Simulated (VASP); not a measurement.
# SiGeO4 (P1) in VASP: a series of runs

Runs on SiGeO4. Level: PBEsol. Tasks: single point.

Program: VASP 6.6.1. These are calculated values, not measurements. Logs are shortened: lines on timing, memory, paths and dates and some standing lists are left out, and cuts for length are marked.

### 1 The cell of the first run

The typed cell holds 12 atoms: a = 4.283 Å, b = 4.283 Å, c = 5.513 Å, α = 90.00°, β = 90.00°, γ = 90.00°.

### 2 Single point, PBEsol

Input file INCAR:

```
SYSTEM = SiGeO4
ALGO = Normal
EDIFF = 1E-6
ENCUT = 600
GGA = PS
GGA_COMPAT = .FALSE.
ISIF = 2
ISMEAR = 1
ISYM = 0
LASPH = .TRUE.
LCHARG = .FALSE.
LREAL = .FALSE.
LWAVE = .FALSE.
NBANDS = 54
NELM = 120
PREC = Accurate
SIGMA = 0.05
```

Input file KPOINTS:

```
Automatic mesh
0
Gamma
  1 1 1
  0.25 0.25 0.25
```

Input file POSCAR:

```
SiGeO4
1.0
    4.2831100000      0.0000000000      0.0000000000
    0.0000000000      4.2831100000      0.0000000000
    0.0000000000      0.0000000000      5.5134300000
Si Ge O
2 2 8
Direct
    0.9868150000      0.9760400000      0.9629010000
    0.4569550000      0.4619010000      0.7298240000
    0.0220550000      0.0191740000      0.4675240000
    0.5129400000      0.5064230000      0.2611660000
    0.3208820000      0.3329110000      0.9876190000
    0.3031180000      0.3341950000      0.4880880000
    0.6910400000      0.6361620000      0.0112730000
    0.7140180000      0.7165970000      0.4973380000
    0.1493130000      0.8243470000      0.2561170000
    0.1561730000      0.8145250000      0.7686880000
    0.8122120000      0.1891120000      0.2412860000
    0.8184000000      0.2268880000      0.7316880000
```

Potentials or basis: VASP PAW PBE potentials, release 64 (Si, Ge_d, O).

Command:

```sh
cat potpaw_PBE.64/Si/POTCAR potpaw_PBE.64/Ge_d/POTCAR potpaw_PBE.64/O/POTCAR > POTCAR
mpirun -np 1 vasp_std > vasp.out
```

OUTCAR:

```text
SYSTEM = SiGeO4
   EDIFF = 1E-6
   ENCUT = 600
   GGA = PS
   ISIF = 2
   ISMEAR = 1
   ISYM = 0
   LASPH = .TRUE.
   LREAL = .FALSE.
   NELM = 120
   PREC = Accurate

 ion  position               nearest neighbor table
   1  0.987  0.976  0.963-  10 1.47  12 1.82   9 1.88  11 1.94   7 1.95   5 2.10   3 2.74   3 2.79

   2  0.457  0.462  0.730-   6 1.58   5 1.63  12 1.85   7 1.99  10 2.00   8 2.01   4 2.60   4 2.95
                             3 3.03
   3  0.022  0.019  0.468-   9 1.53  11 1.70   6 1.81   8 1.86  12 1.92  10 1.96   1 2.74   1 2.79
                             2 3.03
   4  0.513  0.506  0.261-   7 1.67   6 1.71   8 1.80  11 1.87   5 1.87   9 2.07   2 2.60   2 2.95

   5  0.321  0.333  0.988-   2 1.63   4 1.87   1 2.10
   6  0.303  0.334  0.488-   2 1.58   4 1.71   3 1.81
   7  0.691  0.636  0.011-   4 1.67   1 1.95   2 1.99
   8  0.714  0.717  0.497-   4 1.80   3 1.86   2 2.01
   9  0.149  0.824  0.256-   3 1.53   1 1.88   4 2.07
  10  0.156  0.815  0.769-   1 1.47   3 1.96   2 2.00
  11  0.812  0.189  0.241-   3 1.70   4 1.87   1 1.94
  12  0.818  0.227  0.732-   1 1.82   2 1.85   3 1.92

IMPORTANT INFORMATION: All symmetrisations will be switched off!
NOSYMM: (Re-)initialisation of all symmetry stuff for point group C_1.

----------------------------------------------------------------------------------------

                                     Primitive cell

  volume of cell :     101.1440

  direct lattice vectors                    reciprocal lattice vectors
     4.283110000  0.000000000  0.000000000     0.233475208  0.000000000  0.000000000
     0.000000000  4.283110000  0.000000000     0.000000000  0.233475208  0.000000000
     0.000000000  0.000000000  5.513430000     0.000000000  0.000000000  0.181375296

  length of vectors
     4.283110000  4.283110000  5.513430000     0.233475208  0.233475208  0.181375296

  position of ions in fractional coordinates (direct lattice)
     0.986815000  0.976040000  0.962901000
     0.456955000  0.461901000  0.729824000
     0.022055000  0.019174000  0.467524000
     0.512940000  0.506423000  0.261166000
     0.320882000  0.332911000  0.987619000
     0.303118000  0.334195000  0.488088000
     0.691040000  0.636162000  0.011273000
     0.714018000  0.716597000  0.497338000
     0.149313000  0.824347000  0.256117000
     0.156173000  0.814525000  0.768688000
     0.812212000  0.189112000  0.241286000
     0.818400000  0.226888000  0.731688000

  ion indices of the primitive-cell ions
   primitive index   ion index
                 1           1
                 2           2
                 3           3
                 4           4
                 5           5
                 6           6
                 7           7
                 8           8
                 9           9
                10          10
                11          11
                12          12

----------------------------------------------------------------------------------------

 KPOINTS: Automatic mesh

Automatic generation of k-mesh.
 Grid dimensions read from file:
 generate k-points for:    1    1    1

 Generating k-lattice:

  Cartesian coordinates                     Fractional coordinates (reciprocal lattice)
     0.233475208  0.000000000  0.000000000     1.000000000  0.000000000  0.000000000
     0.000000000  0.233475208  0.000000000     0.000000000  1.000000000  0.000000000
     0.000000000  0.000000000  0.181375296     0.000000000  0.000000000  1.000000000

  Length of vectors
     0.233475208  0.233475208  0.181375296

  Shift w.r.t. Gamma in fractional coordinates (k-lattice)
     0.250000000  0.250000000  0.250000000

 Subroutine IBZKPT returns following result:
 ===========================================

 Found      4 irreducible k-points:

 Following reciprocal coordinates:
            Coordinates               Weight
  0.250000  0.250000  0.250000      2.000000
 -0.250000  0.250000  0.250000      2.000000
 -0.250000 -0.250000  0.250000      2.000000
  0.250000 -0.250000  0.250000      2.000000
   k-points           NKPTS =      4   k-points in BZ     NKDIM =      4   number of bands    NBANDS=     54
   number of dos      NEDOS =    301   number of ions     NIONS =     12
   total plane-waves  NPLWV =  62208
   dimension x,y,z NGX =    36 NGY =   36 NGZ =   48
   dimension x,y,z NGXF=    72 NGYF=   72 NGZF=   96
   ions per type =               2   2   8
   NGX,Y,Z   is equivalent  to a cutoff of  13.97, 13.97, 14.47 a.u.
   NGXF,Y,Z  is equivalent  to a cutoff of  27.95, 27.95, 28.95 a.u.
 SYSTEM =  SiGeO4
   PREC   = accura    normal or accurate (medium, high low for compatibility)
   ISTART =      0    job   : 0-new  1-cont  2-samecut
   ICHARG =      2    charge: 1-file 2-atom 10-const
   ISPIN  =      1    spin polarized calculation?
   LNONCOLLINEAR =      F non collinear calculations
   LSORBIT =      F    spin-orbit coupling
   LASPH  =      T    aspherical Exc in radial PAW
   ENCUT  =  600.0 eV  44.10 Ry    6.64 a.u.   8.55  8.55 11.01*2*pi/ulx,y,z
   NELM   =    120;   NELMIN=  2; NELMDL= -5     # of ELM steps
   EDIFF  = 0.1E-05   stopping-criterion for ELM
   LREAL  =      F    real-space projection
   EDIFFG = 0.1E-04   stopping-criterion for IOM
   NSW    =      0    number of steps for IOM
   IBRION =     -1    ionic relax: 0-MD 1-quasi-New 2-CG
   NFREE  =      0    steps in history (QN), initial steepest desc. (CG)
   ISIF   =      2    stress and relaxation
   ISYM   =      0    0-nonsym 1-usesym 2-fastsym
   POTIM  = 0.5000    time-step for ionic-motion
   TEBEG  =    0.0;   TEEND  =   0.0 temperature during run
   PSTRESS=    0.0 pullay stress
   NELECT =      84.0000    total number of electrons
   NUPDOWN=      -1.0000    fix difference up-down
   EMIN   =  10.00;   EMAX   =-10.00  energy-range for DOS
   EFERMI =   0.00;   METHOD = LEGACY
   ISMEAR =     1;   SIGMA  =   0.05  broadening in eV -4-tet -1-fermi 0-gaus
   EFERMI_NEDOS =   21; number of points for ismear=-14 and -15
   IALGO  =     38    algorithm
   IMIX   =      4    mixing-type and parameters
     AMIX     =   0.40;   BMIX     =  1.00
     AMIX_MAG =   1.60;   BMIX_MAG =  1.00
  volume/ion in A,a.u.               =       8.43        56.88
  Fermi-wavevector in a.u.,A,eV,Ry     =   1.538820  2.907948 32.218146  2.367967
  Thomas-Fermi vector in A             =   2.645135
   LORBIT       =      0    0 simple, 1 ext, 2 COOP (PROOUT), +10 PAW based schemes
   GGA     = PS    functional components
   LHFCALC =     F    Hartree Fock is set to
   AEXX    =    0.0000 exact exchange contribution
   IVDW    =     0    specifies the selected vdW correction
   LEPSILON=     F    determine dielectric tensor
   LRPA    =     F    only Hartree local field effects (RPA)
 non-spin polarized calculation
 Methfessel and Paxton  Order N= 1 SIGMA  =   0.05
  energy-cutoff  :      600.00
  volume of cell :      101.14
 maximum number of plane-waves:      3379
 NGX is ok and might be reduce to    36

 number of electron      84.0000017 magnetization

 Free energy of the ion-electron system (eV)
  ---------------------------------------------------
  ext. energy  EPLUGINS =         0.00000000
  ---------------------------------------------------
  free energy    TOTEN  =       -82.66523977 eV

  energy without entropy =      -82.66815853  energy(sigma->0) =      -82.66621269

 E-fermi :   6.7989     XC(G=0): -12.5192

 val. band max:        6.7655733896   @ k =  -0.2500   0.2500   0.2500
 cond. band min:      12.0729246227   @ k =   0.2500  -0.2500   0.2500
 fundamental gap:      5.3073512331
 Fermi energy:         6.7989138543

 k-point     1 :       0.2500    0.2500    0.2500
  band No.  band energies     occupation
      1     -17.7545      2.00000
      2     -17.5975      2.00000
      3     -17.2190      2.00000
      4     -17.0074      2.00000
      5     -16.8419      2.00000
      6     -16.8162      2.00000
[... 46 lines left out ...]
     53      18.3901      0.00000
     54      18.8203      0.00000

 k-point     2 :      -0.2500    0.2500    0.2500
  band No.  band energies     occupation
      1     -17.7434      2.00000
      2     -17.6053      2.00000
      3     -17.2378      2.00000
      4     -17.0044      2.00000
      5     -16.8464      2.00000
      6     -16.8142      2.00000
[... 46 lines left out ...]
     53      18.7107      0.00000
     54      19.0542      0.00000

 k-point     3 :      -0.2500   -0.2500    0.2500
  band No.  band energies     occupation
      1     -17.7553      2.00000
      2     -17.5946      2.00000
      3     -17.2149      2.00000
      4     -17.0090      2.00000
      5     -16.8422      2.00000
      6     -16.8183      2.00000
[... 46 lines left out ...]
     53      18.2433      0.00000
     54      18.8964      0.00000

 k-point     4 :       0.2500   -0.2500    0.2500
  band No.  band energies     occupation
      1     -17.7415      2.00000
      2     -17.6105      2.00000
      3     -17.2366      2.00000
      4     -17.0039      2.00000
      5     -16.8459      2.00000
      6     -16.8145      2.00000
[... 46 lines left out ...]
     53      18.7178      0.00000
     54      19.1956      0.00000

------------------------ aborting loop because EDIFF is reached ----------------------------------------

  FORCE on cell =-STRESS in cart. coord.  units (eV):
  Direction    XX          YY          ZZ          XY          YZ          ZX
  --------------------------------------------------------------------------------------
  -------------------------------------------------------------------------------------
  Total       19.0021807     20.4694294     30.4036084     -1.2995603      6.7688363     -8.1890995
  in kB      301.0049959    324.2470224    481.6098840    -20.5857497    107.2220911   -129.7198409
  external PRESSURE =     368.9539674 kB  Pullay stress =       0.0000000 kB

 VOLUME and BASIS-vectors are now :
 -----------------------------------------------------------------------------
  energy-cutoff  :      600.00
  volume of cell :      101.14
      direct lattice vectors                 reciprocal lattice vectors
     4.283110000  0.000000000  0.000000000     0.233475208  0.000000000  0.000000000
     0.000000000  4.283110000  0.000000000     0.000000000  0.233475208  0.000000000
     0.000000000  0.000000000  5.513430000     0.000000000  0.000000000  0.181375296

 POSITION                                       TOTAL-FORCE (eV/Angst)
 -----------------------------------------------------------------------------------
      4.22664      4.18049      5.30889        -5.686326      4.651219      8.847141
      1.95719      1.97837      4.02383         5.540394      4.115136      5.358560
      0.09446      0.08212      2.57766        -5.198486      3.109569      9.528294
      2.19698      2.16907      1.43992         1.034120      1.272194     -2.784071
      1.37437      1.42589      5.44517        -4.645632     -4.783884     -0.121825
      1.29829      1.43139      2.69104        -1.698079     -1.814020      0.983596
      2.95980      2.72475      0.06215         3.787193      6.770807     -5.330107
      3.05822      3.06926      2.74204        -3.810250     -2.155022      2.272896
      0.63952      3.53077      1.41208         7.465300     -6.980914     -9.279429
      0.66891      3.48870      4.23811         6.769145     -4.919466     -7.242470
      3.47879      0.80999      1.33031        -2.391763      1.759161     -2.939612
      3.50530      0.97179      4.03411        -1.165616     -1.024781      0.707026
 -----------------------------------------------------------------------------------
    total drift:                               -0.000771      0.000311     -0.000136

  FREE ENERGIE OF THE ION-ELECTRON SYSTEM (eV)
  ---------------------------------------------------
  free  energy   TOTEN  =       -82.6652397658 eV

  energy  without entropy=      -82.6681585276  energy(sigma->0) =      -82.66621269
```

Wall time 54 s (1 thread of Intel Xeon (Emerald Rapids), shared host); peak memory 0.24 GiB.

What came out:

* Free energy: -82.6652 eV
* Pressure: 36.9 GPa
* Largest force: 13.805 eV/Å
* Band gap on the k mesh: 5.31 eV (least direct gap 5.32 eV)

Forces in eV/Å, atoms in the order of the input:
```
Si  -5.686  4.651  8.847
Si   5.540  4.115  5.359
Ge  -5.198  3.110  9.528
Ge   1.034  1.272 -2.784
O   -4.646 -4.784 -0.122
O   -1.698 -1.814  0.984
O    3.787  6.771 -5.330
O   -3.810 -2.155  2.273
O    7.465 -6.981 -9.279
O    6.769 -4.919 -7.242
O   -2.392  1.759 -2.940
O   -1.166 -1.025  0.707
```

Caveat: the k points lie up to 0.73 Å⁻¹ apart; the PAW data sets were made with another functional, which shifts forces and pressure a little; a shifted mesh leaves out Γ, where band edges can lie. A k mesh can miss the band edges.

(Part 1 of 2 ends here.)
